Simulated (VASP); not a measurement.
Here is a VASP 6.6.1 calculation.

Contents of INCAR:

```
SYSTEM = Al2Cu
PREC = Accurate
ENCUT = 520
EDIFF = 1E-7
ISMEAR = -1
SIGMA = 0.15
LREAL = .False.
LASPH = .True.
NELM = 80
ALGO = Fast
ISIF = 2
LWAVE = .False.
LCHARG = .True.
LELF = .True.
LVHAR = .True.
NBANDS = 16
```

The input KPOINTS:

```
Automatic mesh
0
Gamma
  14 14 20
  0 0 0
```

The input POSCAR:

```
Al2Cu
1.0
    4.0524847807      0.0000000000      0.0000000000
    0.0000000000      4.0524847807      0.0000000000
    0.0000000000      0.0000000000      2.8114471173
Al Cu
2 1
Direct
    0.5000000000      0.0000000000      0.5000000000
    0.0000000000      0.5000000000      0.5000000000
    0.0000000000      0.0000000000      0.0000000000
```

Potentials or basis: VASP PAW LDA potentials, release 64 (Al, Cu).

Launch:

```bash
$ cat potpaw_LDA.64/Al/POTCAR potpaw_LDA.64/Cu/POTCAR > POTCAR
$ mpirun -np 1 vasp_std > vasp.out
```

Q: Estimate the band gap on the k mesh.

A: Zero (an odd number of electrons rules out a gap without spin polarisation).

Q: What does it give for the pressure?

A: 0.3 GPa.

The LDA single point behind this (3 atoms in its input) needed 13 min on one MPI rank of Intel Xeon 8259CL. The host was shared with other jobs, which can slow a run.
